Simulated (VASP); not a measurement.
# Dy3Be2Se (P6/mmm) in VASP: further runs

Runs on Dy3Be2Se. Level: PBE. Tasks: relaxation of cell and atoms, single point.

Everything below comes from runs of VASP 6.6.1. Logs are shortened: lines on timing, memory, paths and dates and some standing lists are left out, and cuts for length are marked.

## (1) The cell of the first run

The structure is hexagonal, space group P6/mmm (No. 191). The conventional cell has a = 4.502 Å, b = 4.502 Å, c = 7.917 Å, α = 90.00°, β = 90.00°, γ = 120.00°. Dy (site symmetry -6m2) has 3 Dy at 2.60 Å and 3 Se at 2.60 Å within 3.4 Å. Dy (site symmetry 6/mmm) has 6 Be at 2.60 Å within 3.4 Å. Within 3.4 Å of Be (site symmetry -6m2) lie 3 Be at 2.60 Å and 3 Dy at 2.60 Å. Se (site symmetry 6/mmm) has 6 Dy at 2.60 Å within 3.4 Å.

The cell was generated, and may not be a known phase.

## (2) Relaxation of cell and atoms, PBE

Contents of INCAR:

```
SYSTEM = Dy3Be2Se
PREC = Accurate
ENCUT = 600
EDIFF = 1E-7
ISMEAR = 0
SIGMA = 0.1
LREAL = .FALSE.
LASPH = .TRUE.
NELM = 200
ALGO = Normal
ISIF = 3
LWAVE = .FALSE.
LCHARG = .FALSE.
GGA = PE
IBRION = 2
NSW = 90
EDIFFG = -0.04
GGA_COMPAT = .FALSE.
NELMIN = 4
LMAXMIX = 6
```

Contents of KPOINTS:

```
regular mesh
0
G
  6 6 2
  0 0 0
```

Contents of POSCAR:

```
Dy3Be2Se
1.0
    4.5018356700      0.0000000000      0.0000000000
   -2.2509178300      3.8987040500      0.0000000000
    0.0000000000      0.0000000000      7.9166968100
Dy Be Se
3 2 1
Direct
    0.3333333300      0.6666666700      0.5000000000
    0.6666666700      0.3333333300      0.5000000000
    0.0000000000      0.0000000000      0.0000000000
    0.3333333300      0.6666666700      0.0000000000
    0.6666666700      0.3333333300      0.0000000000
    0.0000000000      0.0000000000      0.5000000000
```

Potentials or basis: VASP PAW PBE potentials, release 64 (Dy_3, Be, Se), 4f in core.

The run is started by

```sh
$ cat potpaw_PBE.64/Dy_3/POTCAR potpaw_PBE.64/Be/POTCAR potpaw_PBE.64/Se/POTCAR > POTCAR
$ mpirun -np 1 vasp_std > vasp.out
```

OUTCAR:

```text
SYSTEM = Dy3Be2Se
   PREC = Accurate
   ENCUT = 600
   EDIFF = 1E-7
   ISMEAR = 0
   LREAL = .FALSE.
   LASPH = .TRUE.
   NELM = 200
   ISIF = 3
   GGA = PE
   IBRION = 2
   NSW = 90
   EDIFFG = -0.04
   NELMIN = 4

 ion  position               nearest neighbor table
   1  0.333  0.667  0.500-   2 2.60   6 2.60   2 2.60   6 2.60   6 2.60   2 2.60
   2  0.667  0.333  0.500-   1 2.60   6 2.60   1 2.60   6 2.60   6 2.60   1 2.60
   3  0.000  0.000  0.000-   4 2.60   5 2.60   4 2.60   5 2.60   5 2.60   4 2.60
   4  0.333  0.667  0.000-   3 2.60   3 2.60   3 2.60
   5  0.667  0.333  0.000-   3 2.60   3 2.60   3 2.60
   6  0.000  0.000  0.500-   1 2.60   2 2.60   1 2.60   2 2.60   2 2.60   1 2.60

  LATTYP: Found a hexagonal cell.
 ALAT       =     4.5018356700
 C/A-ratio  =     1.7585485989

  Lattice vectors:

 A1 = (   4.5018356700,   0.0000000000,   0.0000000000)
 A2 = (  -2.2509178300,   3.8987040500,   0.0000000000)
 A3 = (   0.0000000000,   0.0000000000,   7.9166968100)

Analysis of symmetry for initial positions (statically):
=====================================================================
 Subroutine PRICEL returns:
 Original cell was already a primitive cell.

 Routine SETGRP: Setting up the symmetry group for a
 hexagonal supercell.

 Subroutine GETGRP returns: Found 24 space group operations
 (whereof 24 operations were pure point group operations)
 out of a pool of 24 trial point group operations.

The static configuration has the point symmetry D_6h.

Analysis of symmetry for dynamics (positions and initial velocities):
=====================================================================
 Subroutine PRICEL returns:
 Original cell was already a primitive cell.

 Routine SETGRP: Setting up the symmetry group for a
 hexagonal supercell.

 Subroutine GETGRP returns: Found 24 space group operations
 (whereof 24 operations were pure point group operations)
 out of a pool of 24 trial point group operations.

The dynamic configuration has the point symmetry D_6h.

 Subroutine INISYM returns: Found 24 space group operations
 (whereof 24 operations are pure point group operations),
 and found     1 'primitive' translations

----------------------------------------------------------------------------------------

                                     Primitive cell

  volume of cell :     138.9485

  direct lattice vectors                    reciprocal lattice vectors
     4.501835670  0.000000000  0.000000000     0.222131609  0.128247744  0.000000000
    -2.250917830  3.898704050  0.000000000     0.000000000  0.256495489  0.000000000
     0.000000000  0.000000000  7.916696810     0.000000000  0.000000000  0.126315309

  length of vectors
     4.501835670  4.501835664  7.916696810     0.256495488  0.256495489  0.126315309

  position of ions in fractional coordinates (direct lattice)
     0.333333330  0.666666670  0.500000000
     0.666666670  0.333333330  0.500000000
     0.000000000  0.000000000  0.000000000
     0.333333330  0.666666670  0.000000000
     0.666666670  0.333333330  0.000000000
     0.000000000  0.000000000  0.500000000

  ion indices of the primitive-cell ions
   primitive index   ion index
                 1           1
                 2           2
                 3           3
                 4           4
                 5           5
                 6           6

----------------------------------------------------------------------------------------

 KPOINTS: regular mesh

Automatic generation of k-mesh.
 Grid dimensions read from file:
 generate k-points for:    6    6    2

 Generating k-lattice:

  Cartesian coordinates                     Fractional coordinates (reciprocal lattice)
     0.037021935  0.021374624  0.000000000     0.166666667  0.000000000  0.000000000
     0.000000000  0.042749248  0.000000000     0.000000000  0.166666667  0.000000000
     0.000000000  0.000000000  0.063157654     0.000000000  0.000000000  0.500000000

  Length of vectors
     0.042749248  0.042749248  0.063157654

  Shift w.r.t. Gamma in fractional coordinates (k-lattice)
     0.000000000  0.000000000  0.000000000

 Subroutine IBZKPT returns following result:
 ===========================================

 Found     14 irreducible k-points:

 Following reciprocal coordinates:
            Coordinates               Weight
  0.000000  0.000000  0.000000      1.000000
  0.166667 -0.000000  0.000000      6.000000
  0.333333  0.000000  0.000000      6.000000
  0.500000  0.000000  0.000000      3.000000
  0.166667  0.166667  0.000000      6.000000
  0.333333  0.166667  0.000000     12.000000
  0.333333  0.333333  0.000000      2.000000
  0.000000  0.000000  0.500000      1.000000
  0.166667 -0.000000  0.500000      6.000000
  0.333333  0.000000  0.500000      6.000000
  0.500000  0.000000  0.500000      3.000000
  0.166667  0.166667  0.500000      6.000000
  0.333333  0.166667  0.500000     12.000000
  0.333333  0.333333  0.500000      2.000000
[... 25 lines left out ...]
   ISYM   =      2    0-nonsym 1-usesym 2-fastsym
   POTIM  = 0.5000    time-step for ionic-motion
   TEBEG  =    0.0;   TEEND  =   0.0 temperature during run
   PSTRESS=    0.0 pullay stress
   NELECT =      37.0000    total number of electrons
   NUPDOWN=      -1.0000    fix difference up-down
   EMIN   =  10.00;   EMAX   =-10.00  energy-range for DOS
   EFERMI =   0.00;   METHOD = LEGACY
   ISMEAR =     0;   SIGMA  =   0.10  broadening in eV -4-tet -1-fermi 0-gaus
   EFERMI_NEDOS =   21; number of points for ismear=-14 and -15
   IALGO  =     38    algorithm
   IMIX   =      4    mixing-type and parameters
     AMIX     =   0.40;   BMIX     =  1.00
     AMIX_MAG =   1.60;   BMIX_MAG =  1.00
  volume/ion in A,a.u.               =      23.16       156.28
  Fermi-wavevector in a.u.,A,eV,Ry     =   1.053232  1.990320 15.092914  1.109298
  Thomas-Fermi vector in A             =   2.188346
   LORBIT       =      0    0 simple, 1 ext, 2 COOP (PROOUT), +10 PAW based schemes
   GGA     = PE    functional components
   LHFCALC =     F    Hartree Fock is set to
   AEXX    =    0.0000 exact exchange contribution
   IVDW    =     0    specifies the selected vdW correction
   LEPSILON=     F    determine dielectric tensor
   LRPA    =     F    only Hartree local field effects (RPA)
 conjugate gradient relaxation of ions
 non-spin polarized calculation
 Gauss-broadening in eV      SIGMA  =   0.10
  energy-cutoff  :      600.00
  volume of cell :      138.95
 maximum number of plane-waves:      4686
 NGX is ok and might be reduce to    36
   NGX = 17   NGY = 17   NGZ = 31

--------------------------------------- Ionic step        1  -------------------------------------------

 number of electron      37.0000003 magnetization

 Free energy of the ion-electron system (eV)
  ---------------------------------------------------
  ext. energy  EPLUGINS =         0.00000000
  ---------------------------------------------------
  free energy    TOTEN  =       -19.27377037 eV

  energy without entropy =      -19.24771652  energy(sigma->0) =      -19.26074345

------------------------ aborting loop because EDIFF is reached ----------------------------------------

  FORCE on cell =-STRESS in cart. coord.  units (eV):
  Direction    XX          YY          ZZ          XY          YZ          ZX
  --------------------------------------------------------------------------------------
  -------------------------------------------------------------------------------------
  Total       23.7229982     23.7229982     -9.9502253      0.0000000      0.0000000     -0.0000000
  in kB      273.5433989    273.5433983   -114.7333238      0.0000004      0.0000000     -0.0000000
  external PRESSURE =     144.1178245 kB  Pullay stress =       0.0000000 kB
[... 101 lines left out ...]
  FREE ENERGIE OF THE ION-ELECTRON SYSTEM (eV)
  ---------------------------------------------------
  free  energy   TOTEN  =       -22.2095858838 eV

  energy  without entropy=      -22.1907923567  energy(sigma->0) =      -22.20018912

 E-fermi :   3.5895     XC(G=0):  -9.5740

 val. band max:        3.5864376735   @ k =   0.5000   0.0000   0.0000
 cond. band min:       3.5911903718   @ k =   0.0000   0.0000   0.5000
 fundamental gap:      0.0047526983
 Fermi energy:         3.5894715208

 k-point     1 :       0.0000    0.0000    0.0000
  band No.  band energies     occupation
      1     -20.8438      2.00000
      2     -20.8438      2.00000
      3     -20.5365      2.00000
      4     -20.4394      2.00000
      5     -20.4394      2.00000
      6     -20.2330      2.00000
[... 339 lines left out ...]
     21       3.4715      1.90476
     22       4.2628      0.00000

 E-fermi :   4.1777     XC(G=0):  -9.9794

 val. band max:        4.1475503170   @ k =   0.3333   0.1667   0.5000
 cond. band min:       4.1934574532   @ k =   0.5000   0.0000   0.0000
 fundamental gap:      0.0459071362
 Fermi energy:         4.1776891204

 k-point     1 :       0.0000    0.0000    0.0000
  band No.  band energies     occupation
      1     -20.0698      2.00000
      2     -20.0698      2.00000
      3     -19.6627      2.00000
      4     -19.5689      2.00000
      5     -19.5689      2.00000
      6     -19.3881      2.00000
[... 339 lines left out ...]
     21       4.1297      1.50232
     22       4.7191      0.00000

[... ionic steps 4 to 11 ...]

--------------------------------------- Ionic step       12  -------------------------------------------

 number of electron      37.0000000 magnetization

------------------------ aborting loop because EDIFF is reached ----------------------------------------
[... 75 lines left out ...]
--------------------------------------- Ionic step       14  -------------------------------------------

 number of electron      37.0000000 magnetization

 Free energy of the ion-electron system (eV)
  ---------------------------------------------------
  ext. energy  EPLUGINS =         0.00000000
  ---------------------------------------------------
  free energy    TOTEN  =       -25.26196873 eV

  energy without entropy =      -25.24804774  energy(sigma->0) =      -25.25500823

 E-fermi :   4.5918     XC(G=0): -10.2299

 val. band max:        4.5809483055   @ k =   0.0000   0.0000   0.0000
 cond. band min:       4.6033692981   @ k =   0.3333   0.0000   0.0000
 fundamental gap:      0.0224209925
 Fermi energy:         4.5917639363

 k-point     1 :       0.0000    0.0000    0.0000
  band No.  band energies     occupation
      1     -19.7217      2.00000
      2     -19.7217      2.00000
      3     -19.1800      2.00000
      4     -19.0520      2.00000
      5     -19.0520      2.00000
      6     -18.8963      2.00000
[... 372 lines left out ...]
  FREE ENERGIE OF THE ION-ELECTRON SYSTEM (eV)
  ---------------------------------------------------
  free  energy   TOTEN  =       -25.2619687290 eV

  energy  without entropy=      -25.2480477355  energy(sigma->0) =      -25.25500823

 reached required accuracy - stopping structural energy minimisation
```

Run time: 6.2 min. Hardware: 1 thread of Intel Xeon 6975P-C (Granite Rapids), shared host; peak memory 0.34 GiB.

What came out:

```
Free energy                           : -25.2620 eV
Relaxed volume                        : 20.92 Å³/atom
Relaxed cell                          : a = 5.057 Å, b = 5.057 Å, c = 5.668 Å, α = 90.00°, β = 90.00°, γ = 120.00°
Space group after relaxing (to 0.1 Å) : P6/mmm (No. 191)
Pressure after relaxing               : -0.1 GPa
Band gap on the k mesh                : zero (an odd number of electrons rules out a gap without spin polarisation)
```

Final structure:
```cif
data_structure
_symmetry_space_group_name_H-M 'P 1'
_symmetry_Int_Tables_number 1
_cell_length_a 5.0570
_cell_length_b 5.0570
_cell_length_c 5.6684
_cell_angle_alpha 90.000
_cell_angle_beta 90.000
_cell_angle_gamma 120.000
_cell_volume 125.54
loop_
_atom_site_label
_atom_site_type_symbol
_atom_site_fract_x
_atom_site_fract_y
_atom_site_fract_z
_atom_site_occupancy
Dy1 Dy 0.33333 0.66667 0.50000 1
Dy2 Dy 0.66667 0.33333 0.50000 1
Dy3 Dy 0.00000 0.00000 0.00000 1
Be1 Be 0.33333 0.66667 0.00000 1
Be2 Be 0.66667 0.33333 0.00000 1
Se1 Se 0.00000 0.00000 0.50000 1
```

Levels at points of the mesh, in eV from the Fermi level:
```csv
k point,band 16,band 17,band 18,band 19,band 20,band 21
"(0.00, 0.00, 0.00)",-1.59,-0.26,-0.01,0.23,0.23,0.35
"(0.50, 0.00, 0.00)",-1.39,-1.31,-1.03,-0.52,0.06,1.10
"(0.00, 0.00, 0.50)",-2.19,-2.19,0.26,0.87,1.23,1.23
"(0.50, 0.00, 0.50)",-1.94,-1.53,-1.43,-0.15,0.12,0.79
```

Caveat: the k points lie up to 0.55 Å⁻¹ apart in the final cell, too coarse for converged energies and pressures of a metal; a cell axis changed by over 15 % at a fixed basis, so the end point is rough; spin-orbit coupling is left out, which moves the levels of the heavy elements; the 4f electrons are frozen in the core, so they carry no moment and show no levels; the run has no spin polarisation.

## (3) Relaxation of cell and atoms, PBE

This run uses another cell than the first one, of 20.74 Å³/atom.

INCAR is that of step 2.

Contents of KPOINTS:

```
Automatic mesh
0
G
  6 6 4
  0 0 0
```

Contents of POSCAR:

```
Dy3Be2Se
1.0
    5.0419570057      0.0000000000      0.0000000000
   -2.5209785029      4.3664628518      0.0000000000
    0.0000000000      0.0000000000      5.6533236203
Dy Be Se
3 2 1
Direct
    0.3333333333      0.6666666667      0.5000000000
    0.6666666667      0.3333333333      0.5000000000
    0.0000000000      0.0000000000      0.0000000000
    0.3333333333      0.6666666667      0.0000000000
    0.6666666667      0.3333333333      0.0000000000
    0.0000000000      0.0000000000      0.5000000000
```

Potentials or basis: VASP PAW PBE potentials, release 64 (Dy_3, Be, Se), 4f in core.

The run is started by

```sh
$ cat potpaw_PBE.64/Dy_3/POTCAR potpaw_PBE.64/Be/POTCAR potpaw_PBE.64/Se/POTCAR > POTCAR
$ mpirun -np 1 vasp_std > vasp.out
```

It took 68 s on 1 thread of Intel Xeon 6975P-C (Granite Rapids), shared host; peak memory 0.32 GiB.

The run converged. Its results:

```yaml
Free_energy: -25.1787 eV
Relaxed_volume: 21.03 Å³/atom
Relaxed_cell: a = 5.070 Å, b = 5.070 Å, c = 5.668 Å, α = 90.00°, β = 90.00°, γ = 120.00°
Space_group_after_relaxing_to_0.1_Å: P6/mmm (No. 191)
Energy_gained_by_relaxing: 0.6 meV/atom
Ionic_steps: 2
Pressure_after_relaxing: -0.1 GPa
Band_gap_on_the_k_mesh: zero (an odd number of electrons rules out a gap without spin polarisation)
```

The path:
```
step  energy change (eV)  largest force (eV/Å)  pressure (GPa)  volume (Å³)
   1              0.0000                0.0000            0.73       124.46
   2             -0.0035                0.0000           -0.09       126.16
```

Final structure:
```
Dy Be Se
1.0
     5.06985    0.00000    0.00000
    -2.53492    4.39062    0.00000
     0.00000    0.00000    5.66779
Dy Be Se
3 2 1
Cartesian
  0.0000 2.9271 2.8339
  2.5349 1.4635 2.8339
  0.0000 0.0000 0.0000
  0.0000 2.9271 0.0000
  2.5349 1.4635 5.6678
  0.0000 0.0000 2.8339
```

Levels at points of the mesh, in eV from the Fermi level:
```
           k point  band 15  band 16  band 17  band 18  band 19  band 20  band 21  band 22
(0.00, 0.00, 0.00)    -1.56    -1.56    -0.25    -0.02     0.26     0.26     0.38     0.38
(0.50, 0.00, 0.00)    -3.62    -1.34    -1.27    -1.01    -0.50     0.08     0.93     1.11
(0.00, 0.00, 0.50)    -2.57    -2.16    -2.16     0.26     0.89     1.24     1.24     1.37
(0.50, 0.00, 0.50)    -3.28    -1.91    -1.48    -1.41    -0.12     0.13     0.79     1.09
```

Caveat: spin-orbit coupling is left out, which moves the levels of the heavy elements; the 4f electrons are frozen in the core, so they carry no moment and show no levels; the run has no spin polarisation. With open d or f shells a metallic result of PBE can be an artefact of self-interaction; +U or a hybrid may open a gap.

## (4) Single point, PBE

This run uses another cell than the first one, of 20.85 Å³/atom.

Contents of INCAR:

```
SYSTEM = Dy3Be2Se
PREC = Accurate
ENCUT = 600
EDIFF = 1E-6
ISMEAR = 0
SIGMA = 0.1
LREAL = .False.
LASPH = .True.
NELM = 200
ALGO = Normal
ISIF = 2
LWAVE = .False.
LCHARG = .False.
GGA = PE
NBANDS = 28
GGA_COMPAT = .False.
LMAXMIX = 6
```

Contents of KPOINTS:

```
regular mesh
0
Gamma
  12 12 8
  0 0 0
```

POSCAR: that of step 3 with these lines changed.

```diff
@@ -2,5 +2,5 @@
 1.0
-    5.0419570057      0.0000000000      0.0000000000
-   -2.5209785029      4.3664628518      0.0000000000
-    0.0000000000      0.0000000000      5.6533236203
+    5.0528905665      0.0000000000      0.0000000000
+   -2.5264452832      4.3759315931      0.0000000000
+    0.0000000000      0.0000000000      5.6582066773
 Dy Be Se
```

The run is started by

```sh
$ cat potpaw_PBE.64/Dy_3/POTCAR potpaw_PBE.64/Be/POTCAR potpaw_PBE.64/Se/POTCAR > POTCAR
$ mpirun -np 1 vasp_std > vasp.out
```

Wall time 4.2 min (1 thread of Intel Xeon 6975P-C (Granite Rapids), shared host); peak memory 0.54 GiB.

The run converged. Its results:

* Free energy: -25.1453 eV
* Pressure: 0.4 GPa
* Band gap on the k mesh: zero (an odd number of electrons rules out a gap without spin polarisation)

Stress tensor (GPa, compression positive):
```
0.41 0.00 0.00
0.00 0.41 0.00
0.00 0.00 0.28
```

Levels at points of the mesh, in eV from the Fermi level:
```
           k point  band 16  band 17  band 18  band 19  band 20  band 21
(0.00, 0.00, 0.00)    -1.58    -0.24    -0.04     0.20     0.20     0.36
(0.50, 0.00, 0.00)    -1.38    -1.32    -1.07    -0.51     0.07     0.91
(0.00, 0.00, 0.50)    -2.19    -2.19     0.24     0.88     1.23     1.23
(0.50, 0.00, 0.50)    -1.95    -1.52    -1.46    -0.17     0.14     0.76
```

Caveat: spin-orbit coupling is left out, which moves the levels of the heavy elements; the 4f electrons are frozen in the core, so they carry no moment and show no levels; the run has no spin polarisation. With open d or f shells a metallic result of PBE can be an artefact of self-interaction; +U or a hybrid may open a gap.

## (5) Summary

```csv
task,cell,k mesh,gap on the mesh (eV),pressure (GPa),relaxed volume (Å³/atom)
relaxation of cell and atoms,"relaxed from a = 4.502, b = 4.502, c = 7.917 Å, angles 90.0, 90.0, 120.0°, 6 atoms",6 × 6 × 2,none,-0.1,20.92
relaxation of cell and atoms,"relaxed from a = 5.042, b = 5.042, c = 5.653 Å, angles 90.0, 90.0, 120.0°, 6 atoms",6 × 6 × 4,none,-0.1,21.03
single point,"a = 5.053, b = 5.053, c = 5.658 Å, angles 90.0, 90.0, 120.0°, 6 atoms",12 × 12 × 8,none,0.4,-
```

Alike in all rows: level PBE; potentials or basis VASP PAW PBE potentials, release 64 (Dy_3, Be, Se), 4f in core; no spin polarisation; cutoff (eV) 600; smearing gaussian 0.1 eV.

Caveats: some runs use coarse meshes; spin-orbit coupling is left out, which moves the levels of the heavy elements; the 4f electrons are frozen in the core, so they carry no moment and show no levels; the run has no spin polarisation; a cell axis changed by over 15 % at a fixed basis, so the end point is rough (at least some runs).

Total energies depend on the potentials used, so only differences within one code and one set of settings carry meaning.

The gap in the log of VASP goes by the Fermi energy; the results here count the filled bands.